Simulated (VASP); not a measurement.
# BaTiO3 (P4mm) in VASP: settings compared, part 2 of 2

VASP 6.6.1. The steps go on from the part before.

### Step 4. Single point, PBE+U

This run uses another cell than the first one, of 13.25 Å³/atom.

INCAR

```
PREC = Accurate ; ENCUT = 1340
EDIFF = 1E-6 ; ISMEAR = -1
SIGMA = 0.05 ; LREAL = False
LASPH = True ; NELM = 200
ALGO = Normal ; ISIF = 2
LWAVE = False ; LCHARG = True
LMAXMIX = 4 ; LDAU = True
LDAUTYPE = 2 ; LDAUL = -1 2 -1
LDAUU = 0 5 0 ; LDAUJ = 0 0 0
LDAUPRINT = 1 ; GGA = PE
LELF = True ; LVHAR = True
NBANDS = 28 ; GGA_COMPAT = False
```

KPOINTS

```
Automatic mesh
0
Gamma
  7 7 7
```

POSCAR

```
BaTiO3
1.0
    4.0193154633      0.0000000000      0.0000000000
    0.0000000000      4.0193154633      0.0000000000
    0.0000000000      0.0000000000      4.1023041812
Ba Ti O
1 1 3
Direct
    0.0000000000      0.0000000000     -0.0022589051
    0.5000000000      0.5000000000      0.4851496720
    0.0000000000      0.5000000000      0.5161027566
    0.5000000000      0.0000000000      0.5161027566
    0.5000000000      0.5000000000      0.0279037200
```

Potentials or basis: VASP PAW PBE potentials, release 64 (Ba_sv, Ti_sv, O_h).

Launch:

```
$ cat potpaw_PBE.64/Ba_sv/POTCAR potpaw_PBE.64/Ti_sv/POTCAR potpaw_PBE.64/O_h/POTCAR > POTCAR
$ mpirun -np 1 vasp_std > vasp.out
```

Wall time 3.3 min (1 thread of AMD EPYC 9R45 (Zen 5), shared host); peak memory 0.51 GiB.

The run converged. Its results:

* Free energy: -36.7109 eV
* Pressure: 3.7 GPa
* Largest force: 0.585 eV/Å
* Band gap on the k mesh: 2.46 eV (least direct gap 2.77 eV)

Forces on the atoms (eV/Å):
```
Ba   0.000  0.000  0.040
Ti   0.000  0.000  0.566
O    0.000  0.000 -0.010
O    0.000  0.000 -0.010
O    0.000  0.000 -0.585
```

Stress tensor (GPa, compression positive):
```
3.55 0.00 0.00
0.00 3.55 0.00
0.00 0.00 3.99
```

Levels at points of the mesh, in eV from the valence-band top:
```tsv
k point	band 17	band 18	band 19	band 20	band 21	band 22	band 23	band 24
(0.00, 0.00, 0.00)	-1.07	-0.42	-0.31	-0.31	2.46	2.67	2.67	4.02
```

Eigenvalues of the final occupation matrices:
| site | spin | trace | eigenvalues |
| --- | --- | --- | --- |
| site 2 d | 1 | 0.78 | 0.10 0.10 0.10 0.23 0.24 |
| site 2 d | 2 | 0.78 | 0.10 0.10 0.10 0.23 0.24 |

Caveat: the cell stands under pressure; spin-orbit coupling is left out, which moves the levels of the heavy elements.

### Step 5. Single point, PBEsol+D4

This run uses another cell than the first one, of 12.49 Å³/atom.

INCAR

```
PREC = Accurate ; ENCUT = 1340
EDIFF = 1E-6 ; ISMEAR = -1
SIGMA = 0.05 ; LREAL = F
LASPH = T ; NELM = 120
ALGO = Normal ; ISIF = 2
LWAVE = F ; LCHARG = F
GGA = PS ; IVDW = 13
NBANDS = 28 ; GGA_COMPAT = F
```

KPOINTS is that of step 4.

POSCAR

```
BaTiO3
1.0
    3.9459698458      0.0000000000      0.0000000000
    0.0000000000      3.9459698458      0.0000000000
    0.0000000000      0.0000000000      4.0110394921
Ba Ti O
1 1 3
Direct
    0.0000000000      0.0000000000     -0.0001944094
    0.5000000000      0.5000000000      0.4859821556
    0.0000000000      0.5000000000      0.5162574323
    0.5000000000      0.0000000000      0.5162574323
    0.5000000000      0.5000000000      0.0246973891
```

Potentials or basis: VASP PAW PBE potentials, release 64 (Ba_sv, Ti_sv, O_h).

Launch:

```
$ cat potpaw_PBE.64/Ba_sv/POTCAR potpaw_PBE.64/Ti_sv/POTCAR potpaw_PBE.64/O_h/POTCAR > POTCAR
$ mpirun -np 1 vasp_std > vasp.out
```

OUTCAR:

```text
PREC = Accurate
   ENCUT = 1340
   EDIFF = 1E-6
   ISMEAR = -1
   LREAL = F
   LASPH = T
   NELM = 120
   ISIF = 2
   GGA = PS
   IVDW = 13

 ion  position               nearest neighbor table
   1  0.000  0.000  1.000-   3 2.77   4 2.77   3 2.77   4 2.77   5 2.79   5 2.79   5 2.79   5 2.79
                             4 2.86   3 2.86   4 2.86   3 2.86   2 3.40   2 3.40   2 3.40   2 3.40
   2  0.500  0.500  0.486-   5 1.85   4 1.98   3 1.98   4 1.98   3 1.98   5 2.16   1 3.40   1 3.40
                             1 3.40   1 3.40   1 3.47   1 3.47   1 3.47   1 3.47
   3  0.000  0.500  0.516-   2 1.98   2 1.98   1 2.77   1 2.77   1 2.86   1 2.86
   4  0.500  0.000  0.516-   2 1.98   2 1.98   1 2.77   1 2.77   1 2.86   1 2.86
   5  0.500  0.500  0.025-   2 1.85   2 2.16   1 2.79   1 2.79   1 2.79   1 2.79

  LATTYP: Found a simple tetragonal cell.
 ALAT       =     3.9459698458
 C/A-ratio  =     1.0164901530

  Lattice vectors:

 A1 = (   3.9459698458,   0.0000000000,   0.0000000000)
 A2 = (   0.0000000000,   3.9459698458,   0.0000000000)
 A3 = (   0.0000000000,   0.0000000000,   4.0110394921)

Analysis of symmetry for initial positions (statically):
=====================================================================
 Subroutine PRICEL returns:
 Original cell was already a primitive cell.

 Routine SETGRP: Setting up the symmetry group for a
 simple tetragonal supercell.

 Subroutine GETGRP returns: Found  8 space group operations
 (whereof  8 operations were pure point group operations)
 out of a pool of 16 trial point group operations.

The static configuration has the point symmetry C_4v.

Analysis of symmetry for dynamics (positions and initial velocities):
=====================================================================
 Subroutine PRICEL returns:
 Original cell was already a primitive cell.

 Routine SETGRP: Setting up the symmetry group for a
 simple tetragonal supercell.

 Subroutine GETGRP returns: Found  8 space group operations
 (whereof  8 operations were pure point group operations)
 out of a pool of 16 trial point group operations.

The dynamic configuration has the point symmetry C_4v.

 Subroutine INISYM returns: Found  8 space group operations
 (whereof  8 operations are pure point group operations),
 and found     1 'primitive' translations

----------------------------------------------------------------------------------------

                                     Primitive cell

  volume of cell :      62.4546

  direct lattice vectors                    reciprocal lattice vectors
     3.945969846  0.000000000  0.000000000     0.253423123  0.000000000  0.000000000
     0.000000000  3.945969846  0.000000000     0.000000000  0.253423123  0.000000000
     0.000000000  0.000000000  4.011039492     0.000000000  0.000000000  0.249311931

  length of vectors
     3.945969846  3.945969846  4.011039492     0.253423123  0.253423123  0.249311931

  position of ions in fractional coordinates (direct lattice)
     0.000000000  0.000000000  0.999805591
     0.500000000  0.500000000  0.485982156
     0.000000000  0.500000000  0.516257432
     0.500000000  0.000000000  0.516257432
     0.500000000  0.500000000  0.024697389

  ion indices of the primitive-cell ions
   primitive index   ion index
                 1           1
[... 32 lines left out ...]
            Coordinates               Weight
  0.000000  0.000000  0.000000      1.000000
  0.142857  0.000000  0.000000      4.000000
  0.285714  0.000000  0.000000      4.000000
  0.428571  0.000000  0.000000      4.000000
  0.142857  0.142857  0.000000      4.000000
  0.285714  0.142857  0.000000      8.000000
[... 16 lines left out ...]
  0.285714  0.000000  0.285714      8.000000
  0.428571  0.000000  0.285714      8.000000
 [... further k-points ...]
   k-points           NKPTS =     40   k-points in BZ     NKDIM =     40   number of bands    NBANDS=     28
   number of dos      NEDOS =    301   number of ions     NIONS =      5
   total plane-waves  NPLWV = 110592
   dimension x,y,z NGX =    48 NGY =   48 NGZ =   48
   dimension x,y,z NGXF=    96 NGYF=   96 NGZF=   96
   ions per type =               1   1   3
   NGX,Y,Z   is equivalent  to a cutoff of  20.22, 20.22, 19.89 a.u.
   NGXF,Y,Z  is equivalent  to a cutoff of  40.45, 40.45, 39.79 a.u.
 SYSTEM =  unknown system
   PREC   = accura    normal or accurate (medium, high low for compatibility)
   ISTART =      0    job   : 0-new  1-cont  2-samecut
   ICHARG =      2    charge: 1-file 2-atom 10-const
   ISPIN  =      1    spin polarized calculation?
   LNONCOLLINEAR =      F non collinear calculations
   LSORBIT =      F    spin-orbit coupling
   LASPH  =      T    aspherical Exc in radial PAW
   ENCUT  = 1340.0 eV  98.49 Ry    9.92 a.u.  11.78 11.78 11.97*2*pi/ulx,y,z
   NELM   =    120;   NELMIN=  2; NELMDL= -5     # of ELM steps
   EDIFF  = 0.1E-05   stopping-criterion for ELM
   LREAL  =      F    real-space projection
   EDIFFG = 0.1E-04   stopping-criterion for IOM
   NSW    =      0    number of steps for IOM
   IBRION =     -1    ionic relax: 0-MD 1-quasi-New 2-CG
   NFREE  =      0    steps in history (QN), initial steepest desc. (CG)
   ISIF   =      2    stress and relaxation
   ISYM   =      2    0-nonsym 1-usesym 2-fastsym
   POTIM  = 0.5000    time-step for ionic-motion
   TEBEG  =    0.0;   TEEND  =   0.0 temperature during run
   PSTRESS=    0.0 pullay stress
   NELECT =      40.0000    total number of electrons
   NUPDOWN=      -1.0000    fix difference up-down
   EMIN   =  10.00;   EMAX   =-10.00  energy-range for DOS
   EFERMI =   0.00;   METHOD = LEGACY
   ISMEAR =    -1;   SIGMA  =   0.05  broadening in eV -4-tet -1-fermi 0-gaus
   EFERMI_NEDOS =   21; number of points for ismear=-14 and -15
   IALGO  =     38    algorithm
   IMIX   =      4    mixing-type and parameters
     AMIX     =   0.40;   BMIX     =  1.00
     AMIX_MAG =   1.60;   BMIX_MAG =  1.00
  volume/ion in A,a.u.               =      12.49        84.29
  Fermi-wavevector in a.u.,A,eV,Ry     =   1.411151  2.666688 27.093904  1.991346
  Thomas-Fermi vector in A             =   2.533031
   LORBIT       =      0    0 simple, 1 ext, 2 COOP (PROOUT), +10 PAW based schemes
   GGA     = PS    functional components
   LHFCALC =     F    Hartree Fock is set to
   AEXX    =    0.0000 exact exchange contribution
   IVDW    =    13    specifies the selected vdW correction
   LEPSILON=     F    determine dielectric tensor
   LRPA    =     F    only Hartree local field effects (RPA)
 non-spin polarized calculation
  energy-cutoff  :     1340.00
  volume of cell :       62.45
 maximum number of plane-waves:      6984
 NGX is ok and might be reduce to    48

 number of electron      40.0000003 magnetization

 Free energy of the ion-electron system (eV)
  ---------------------------------------------------
  ext. energy  EPLUGINS =         0.00000000
  ---------------------------------------------------
  free energy    TOTEN  =       -42.00789107 eV

  energy without entropy =      -42.00789107  energy(sigma->0) =      -42.00789107

 E-fermi :   5.2382     XC(G=0): -11.6531

 val. band max:        4.2243998991   @ k =   0.4286   0.4286   0.4286
 cond. band min:       6.1365256675   @ k =   0.0000   0.0000   0.0000
 fundamental gap:      1.9121257684
 Fermi energy:         5.2382428324

 k-point     1 :       0.0000    0.0000    0.0000
  band No.  band energies     occupation
      1     -51.8569      2.00000
      2     -28.2549      2.00000
      3     -28.1994      2.00000
      4     -28.1994      2.00000
      5     -20.4577      2.00000
      6     -12.6058      2.00000
[... 733 lines left out ...]
     27      12.8103      0.00000
     28      13.2697      0.00000

 [... further k-points ...]

------------------------ aborting loop because EDIFF is reached ----------------------------------------

  DFT-D4 for vdW energy calculation

  Edisp (eV):   -0.64098

  FORCE on cell =-STRESS in cart. coord.  units (eV):
  Direction    XX          YY          ZZ          XY          YZ          ZX
  --------------------------------------------------------------------------------------
  -------------------------------------------------------------------------------------
  Total       0.74026     0.74026     0.71823     0.00000     0.00000     0.00000
  in kB      18.99018    18.99018    18.42503     0.00000     0.00000     0.00000
  external pressure =       18.80 kB  Pullay stress =        0.00 kB

 VOLUME and BASIS-vectors are now :
 -----------------------------------------------------------------------------
  energy-cutoff  :     1340.00
  volume of cell :       62.45
      direct lattice vectors                 reciprocal lattice vectors
     3.945969846  0.000000000  0.000000000     0.253423123  0.000000000  0.000000000
     0.000000000  3.945969846  0.000000000     0.000000000  0.253423123  0.000000000
     0.000000000  0.000000000  4.011039492     0.000000000  0.000000000  0.249311931

 POSITION                                       TOTAL-FORCE (eV/Angst)
 -----------------------------------------------------------------------------------
      0.00000      0.00000      4.01026        -0.000000      0.000000      0.034098
      1.97298      1.97298      1.94929        -0.000000     -0.000000      0.016523
      0.00000      1.97298      2.07073        -0.000000      0.000000     -0.014834
      1.97298      0.00000      2.07073        -0.000000      0.000000     -0.014834
      1.97298      1.97298      0.09906         0.000000      0.000000     -0.020953
 -----------------------------------------------------------------------------------
    total drift:                                0.000000      0.000000      0.000155

  FREE ENERGIE OF THE ION-ELECTRON SYSTEM (eV)
  ---------------------------------------------------
  free  energy   TOTEN  =       -42.6488674886 eV

  energy  without entropy=      -42.6488674882  energy(sigma->0) =      -42.64886749
```

Run time: 3.9 min. Hardware: 1 thread of Intel Xeon Platinum 8259CL at 2.50GHz (Skylake/Cascade Lake), shared host; peak memory 0.52 GiB.

What came out:

* Free energy: -42.6489 eV
* Pressure: 1.9 GPa
* Largest force: 0.034 eV/Å
* Band gap on the k mesh: 1.91 eV (least direct gap 2.15 eV)
* Dispersion energy per atom: -0.128 eV

Forces in eV/Å, atoms in the order of the input:
```
Ba   0.000  0.000  0.034
Ti   0.000  0.000  0.017
O    0.000  0.000 -0.015
O    0.000  0.000 -0.015
O    0.000  0.000 -0.021
```

Caveat: the PAW data sets were made with another functional, which shifts forces and pressure a little; spin-orbit coupling is left out, which moves the levels of the heavy elements. PBEsol gaps usually lie below the measured ones, often by a third to a half.

### Step 6. The runs side by side

| task | level | potentials or basis | U | cell | cutoff (eV) | gap on the mesh (eV) | pressure (GPa) | relaxed volume (Å³/atom) | largest force (eV/Å) |
| --- | --- | --- | --- | --- | --- | --- | --- | --- | --- |
| relaxation of cell and atoms | PBE | VASP PAW PBE potentials, release 64 (Ba_sv, Ti_sv, O) | - | relaxed from a = 4.000, b = 4.000, c = 4.018 Å, 5 atoms, atomic positions A | 600 | 1.88 | 0.1 | 13.47 | 0.01 |
| relaxation of cell and atoms | r2SCAN | VASP PAW PBE potentials, release 64 (Ba_sv, Ti_sv, O) | - | relaxed from a = 4.000, b = 4.000, c = 4.018 Å, 5 atoms, atomic positions A | 600 | 2.29 | 0.0 | 13.09 | - |
| single point | PBE+U | VASP PAW PBE potentials, release 64 (Ba_sv, Ti_sv, O_h) | Ti d U = 5.0 eV | a = 4.019, b = 4.019, c = 4.102 Å, 5 atoms, atomic positions B | 1340 | 2.46 | 3.7 | - | 0.59 |
| single point | PBEsol+D4 | VASP PAW PBE potentials, release 64 (Ba_sv, Ti_sv, O_h) | - | a = 3.946, b = 3.946, c = 4.011 Å, 5 atoms, atomic positions C | 1340 | 1.91 | 1.9 | - | 0.03 |

Alike in all rows: no spin polarisation; k mesh 7 × 7 × 7; smearing fermi-dirac 0.05 eV.

Caveats: spin-orbit coupling is left out, which moves the levels of the heavy elements; the PAW data sets were made with another functional, which shifts forces and pressure a little (at least some runs); the cell stands under pressure (at least some runs).

Absolute energies hang on the potentials; compare differences alone.
